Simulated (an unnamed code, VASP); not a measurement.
**One calculation of Tl, two programs**

Contents of POSCAR:

```
Tl
1.0
    5.4677797199      0.0000000000      0.0000000000
   -2.7338898599      4.7352361397      0.0000000000
    0.0000000000      0.0000000000      3.3659068710
Tl
3
Direct
    0.0000000000      0.0000000000      0.0000000000
    0.3333333333      0.6666666667      0.5000000000
    0.6666666667      0.3333333333      0.5000000000
```

Contents of INCAR.step1:

```
PREC = Accurate
ENCUT = 520
ISMEAR = -1
SIGMA = 0.1
LREAL = False
LASPH = True
NELM = 60
NBANDS = 26
GGA = PE
ALGO = Normal
EDIFF = 1E-4
LWAVE = True
LCHARG = False
```

File INCAR.step2:

```
PREC = Accurate
ENCUT = 520
EDIFF = 1E-7
ISMEAR = -1
SIGMA = 0.1
LREAL = False
LASPH = True
NELM = 60
ALGO = Normal
ISIF = 2
LWAVE = False
LCHARG = True
METAGGA = R2SCAN
LMIXTAU = True
LELF = True
LVHAR = True
NBANDS = 26
ISTART = 1
```

Contents of KPOINTS:

```
regular mesh
0
Gamma
  8 8 10
```

Input for the unnamed code:

```yaml
crystal:
  lattice:
    - [5.4677797199, 0.0, 0.0]
    - [-2.7338898599, 4.7352361397, 0.0]
    - [0.0, 0.0, 3.365906871]
  atoms:
    - { symbol: Tl, position: [0.0, 0.0, 0.0] }
    - { symbol: Tl, position: [0.3333333333, 0.6666666667, 0.5] }
    - { symbol: Tl, position: [0.6666666667, 0.3333333333, 0.5] }
hamiltonian:
  xc: r2scan
  pseudopotentials:
    kind: paw
    paw:
      Tl: "pseudopotentials/Tl.paw"
basis:
  ecutwfc: 500
  fft_grid_basis: typed
kpoints:
  mp_grid: { grid: [8, 8, 10], shift: [0, 0, 0] }
magnetization:
  spin_polarized: false
scf:
  occupations: { method: fermi_dirac, width: 0.1 }
  lower_state_search: "off"
output:
  stress: true
```

Alike in both runs: task single point; functional r2SCAN; k mesh 8 × 8 × 10; occupations fermi-dirac, width 0.1 eV; no spin polarisation.

|  | VASP | unnamed code |
| --- | --- | --- |
| version | VASP 6.6.1 | unnamed code |
| potentials or method | VASP PAW PBE potentials, release 64 (Tl_d) | plane waves (500 eV) with PAW, scalar-relativistic |
| plane-wave cutoff (eV) | 520 | 500 |
| valence electrons in the cell | 39 | 39 |

|  | VASP | unnamed code | unnamed code less VASP |
| --- | --- | --- | --- |
| pressure (GPa) | 1.7 | 1.7 | +0.02 |
| traceless stress, the component that is largest in VASP (GPa) | -0.76 | -0.75 | +0.009 |

VASP's potentials were made for PBE, not for r2SCAN.

Spin-orbit coupling is off throughout.

Cost of the runs:

- unnamed code: 25 s of wall time on 1 thread of an Intel Xeon Platinum 8259CL (Skylake/Cascade Lake), started by `dft run input.yaml --threads 1 --pin off --max-ram 3584MiB --backend cpu --events-out ev --progress --plain --runs-dir out`.

Each run was timed once on a shared host, so it is rough. A run may also have computed things that aren't shown. The unnamed code was a development build.
